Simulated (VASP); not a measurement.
# Be3CdO4 (Pmmm) in VASP: further runs, part 2 of 2

VASP 6.6.1. The steps go on from the part before.

## (3) Single point, PBE

This run uses another cell than the first one, of 8.38 Å³/atom.

Contents of INCAR:

```
SYSTEM = Be3CdO4
ALGO = Normal
EDIFF = 1E-6
ENCUT = 600
GGA = PE
GGA_COMPAT = .False.
ISIF = 2
ISMEAR = 0
LASPH = .True.
LCHARG = .True.
LELF = .True.
LREAL = .False.
LVHAR = .True.
LWAVE = .False.
NBANDS = 31
NELM = 120
PREC = Accurate
SIGMA = 0.15
```

Contents of KPOINTS:

```
k-points
0
Gamma
  4 3 2
  0 0 0
```

Contents of POSCAR:

```
Be3CdO4
1.0
    2.6961283309      0.0000000000      0.0000000000
    0.0000000000      4.2628034557      0.0000000000
    0.0000000000      0.0000000000      5.8334399315
Be Cd O
3 1 4
Direct
    0.5000000000      0.0000000000      0.2901260644
    0.0000000000      0.5000000000      0.5000000000
    0.5000000000      0.0000000000      0.7098739356
    0.0000000000      0.5000000000      0.0000000000
    0.0000000000      0.0000000000      0.5000000000
    0.5000000000      0.5000000000      0.6933636240
    0.0000000000      0.0000000000      0.0000000000
    0.5000000000      0.5000000000      0.3066363760
```

Potentials or basis: VASP PAW PBE potentials, release 64 (Be, Cd, O).

Launch:

```sh
> cat potpaw_PBE.64/Be/POTCAR potpaw_PBE.64/Cd/POTCAR potpaw_PBE.64/O/POTCAR > POTCAR
> mpirun -np 1 vasp_std > vasp.out
```

OUTCAR:

```text
SYSTEM = Be3CdO4
   EDIFF = 1E-6
   ENCUT = 600
   GGA = PE
   ISIF = 2
   ISMEAR = 0
   LASPH = .True.
   LREAL = .False.
   NELM = 120
   PREC = Accurate

 ion  position               nearest neighbor table
   1  0.500  0.000  0.290-   5 1.82   5 1.82   8 2.13   8 2.13   7 2.16   7 2.16   4 3.04   4 3.04
                             4 3.04   4 3.04
   2  0.000  0.500  0.500-   6 1.76   8 1.76   6 1.76   8 1.76   5 2.13   5 2.13   4 2.92   4 2.92

   3  0.500  0.000  0.710-   5 1.82   5 1.82   6 2.13   6 2.13   7 2.16   7 2.16   4 3.04   4 3.04
                             4 3.04   4 3.04
   4  0.000  0.500  0.000-   7 2.13   7 2.13   8 2.24   6 2.24   6 2.24   8 2.24   2 2.92   2 2.92
                             3 3.04   1 3.04   1 3.04   3 3.04   3 3.04   1 3.04   1 3.04   3 3.04
   5  0.000  0.000  0.500-   1 1.82   3 1.82   1 1.82   3 1.82   2 2.13   2 2.13
   6  0.500  0.500  0.693-   2 1.76   2 1.76   3 2.13   3 2.13   4 2.24   4 2.24
   7  0.000  0.000  0.000-   4 2.13   4 2.13   1 2.16   3 2.16   1 2.16   3 2.16
   8  0.500  0.500  0.307-   2 1.76   2 1.76   1 2.13   1 2.13   4 2.24   4 2.24

  LATTYP: Found a simple orthorhombic cell.
 ALAT       =     2.6961283309
 B/A-ratio  =     1.5810832915
 C/A-ratio  =     2.1636358569

  Lattice vectors:

 A1 = (   2.6961283309,   0.0000000000,   0.0000000000)
 A2 = (   0.0000000000,   4.2628034557,   0.0000000000)
 A3 = (   0.0000000000,   0.0000000000,   5.8334399315)

Analysis of symmetry for initial positions (statically):
=====================================================================
 Subroutine PRICEL returns:
 Original cell was already a primitive cell.

 Routine SETGRP: Setting up the symmetry group for a
 simple orthorhombic supercell.

 Subroutine GETGRP returns: Found  8 space group operations
 (whereof  8 operations were pure point group operations)
 out of a pool of  8 trial point group operations.

The static configuration has the point symmetry D_2h.

Analysis of symmetry for dynamics (positions and initial velocities):
[... 135 lines left out ...]
   GGA     = PE    functional components
   LHFCALC =     F    Hartree Fock is set to
   AEXX    =    0.0000 exact exchange contribution
   IVDW    =     0    specifies the selected vdW correction
   LEPSILON=     F    determine dielectric tensor
   LRPA    =     F    only Hartree local field effects (RPA)
 non-spin polarized calculation
 Gauss-broadening in eV      SIGMA  =   0.15
  energy-cutoff  :      600.00
  volume of cell :       67.04
 maximum number of plane-waves:      2261
 NGX is ok and might be reduce to    24

 number of electron      42.0000001 magnetization

 Free energy of the ion-electron system (eV)
  ---------------------------------------------------
  ext. energy  EPLUGINS =         0.00000000
  ---------------------------------------------------
  free energy    TOTEN  =       -44.25314769 eV

  energy without entropy =      -44.25314769  energy(sigma->0) =      -44.25314769

 E-fermi :   5.8109     XC(G=0): -11.6334

 val. band max:        5.0673745858   @ k =   0.5000   0.3333   0.0000
 cond. band min:       6.9040206246   @ k =   0.0000   0.0000   0.0000
 fundamental gap:      1.8366460389
 Fermi energy:         5.8109118498

 k-point     1 :       0.0000    0.0000    0.0000
  band No.  band energies     occupation
      1     -15.2103      2.00000
      2     -13.4120      2.00000
      3     -13.0280      2.00000
      4     -12.8666      2.00000
      5      -3.7681      2.00000
      6      -2.4447      2.00000
[... 397 lines left out ...]
     30      14.5584      0.00000
     31      15.9539      0.00000

------------------------ aborting loop because EDIFF is reached ----------------------------------------

  FORCE on cell =-STRESS in cart. coord.  units (eV):
  Direction    XX          YY          ZZ          XY          YZ          ZX
  --------------------------------------------------------------------------------------
  -------------------------------------------------------------------------------------
  Total        0.3690986      0.4108521      0.3628208     -0.0000000      0.0000000      0.0000000
  in kB        8.8204838      9.8182812      8.6704605     -0.0000000      0.0000000      0.0000000
  external PRESSURE =       9.1030752 kB  Pullay stress =       0.0000000 kB

 VOLUME and BASIS-vectors are now :
 -----------------------------------------------------------------------------
  energy-cutoff  :      600.00
  volume of cell :       67.04
      direct lattice vectors                 reciprocal lattice vectors
     2.696128331  0.000000000  0.000000000     0.370902226  0.000000000  0.000000000
     0.000000000  4.262803456  0.000000000     0.000000000  0.234587405  0.000000000
     0.000000000  0.000000000  5.833439932     0.000000000  0.000000000  0.171425439

 POSITION                                       TOTAL-FORCE (eV/Angst)
 -----------------------------------------------------------------------------------
      1.34806      0.00000      1.69243         0.000000      0.000000     -0.009958
      0.00000      2.13140      2.91672         0.000000      0.000000      0.000000
      1.34806      0.00000      4.14101         0.000000      0.000000      0.009958
      0.00000      2.13140      0.00000         0.000000      0.000000      0.000000
      0.00000      0.00000      2.91672         0.000000      0.000000      0.000000
      1.34806      2.13140      4.04470         0.000000      0.000000     -0.124037
      0.00000      0.00000      0.00000         0.000000      0.000000      0.000000
      1.34806      2.13140      1.78874         0.000000      0.000000      0.124037
 -----------------------------------------------------------------------------------
    total drift:                                0.000000     -0.000000      0.000000

  FREE ENERGIE OF THE ION-ELECTRON SYSTEM (eV)
  ---------------------------------------------------
  free  energy   TOTEN  =       -44.2531476852 eV

  energy  without entropy=      -44.2531476852  energy(sigma->0) =      -44.25314769
```

Wall time 32 s (1 thread of Intel Xeon 8481C, shared host); peak memory 0.2 GiB.

Results:

* Free energy: -44.2531 eV
* Pressure: 0.9 GPa
* Largest force: 0.124 eV/Å
* Band gap on the k mesh: 1.84 eV (least direct gap 2.84 eV)

Forces in eV/Å, atoms in the order of the input:
```
Be   0.000  0.000 -0.010
Be   0.000  0.000  0.000
Be   0.000  0.000  0.010
Cd   0.000  0.000  0.000
O    0.000  0.000  0.000
O    0.000  0.000 -0.124
O    0.000  0.000  0.000
O    0.000  0.000  0.124
```

Stress tensor (GPa, compression positive):
```
0.88 0.00 0.00
0.00 0.98 0.00
0.00 0.00 0.87
```

Caveat: the k points lie up to 0.58 Å⁻¹ apart. A k mesh can miss the band edges.

The gap in the log of VASP goes by the Fermi energy; the results here count the filled bands.